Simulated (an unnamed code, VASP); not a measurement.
# I: VASP beside the unnamed code

```
I
1.0
     4.27220    0.12462    0.00000
     1.80028    3.87636    0.00000
     0.00000    0.00000    9.64832
I
4
Direct
  0.82984 0.17016 0.87766
  0.32984 0.67016 0.62234
  0.17016 0.82984 0.12234
  0.67016 0.32984 0.37766
```

Alike in both runs: functional PBE; dispersion D4; k mesh 6 × 6 × 2; no spin polarisation.

The unnamed code relaxed the structure, and its values are those at the end. VASP's run is a single point on that final structure, the one shown.

```csv
,VASP,unnamed code
version,VASP 6.6.1,unnamed code
potentials or method,"VASP PAW PBE potentials, release 64 (I), cutoff 520 eV","plane waves, PAW"
occupations,"gaussian, width 0.01 eV",fixed
valence electrons in the cell,28,68
```

The unnamed code gave:

```
pressure (GPa)                     : 0.0
rms of the force components (eV/Å) : 0.002
```

Question: Estimate VASP's values.

Answer: Pressure (GPa): 0.0; rms of the force components (eV/Å): 0.007.

VASP's potentials hold 28 valence electrons a cell and the unnamed code's 68, so a difference there can come from the potentials and not from the codes.

Neither program's run includes spin-orbit coupling.

Time and hardware:

|  | VASP | unnamed code |
| --- | --- | --- |
| wall time | not given | 65 s |
| run on | 1 core | 1 thread |
| processor | virtual AMD Turin | Arm Neoverse V2 |
| launch command | `mpirun -np 1 vasp_std > vasp.out` | not recorded |

Each time is that of a single run on a host shared with other jobs, which can slow it. The unnamed code's time covers its whole relaxation, of 8 steps. The unnamed code was a development build. These times show the scale of the cost.
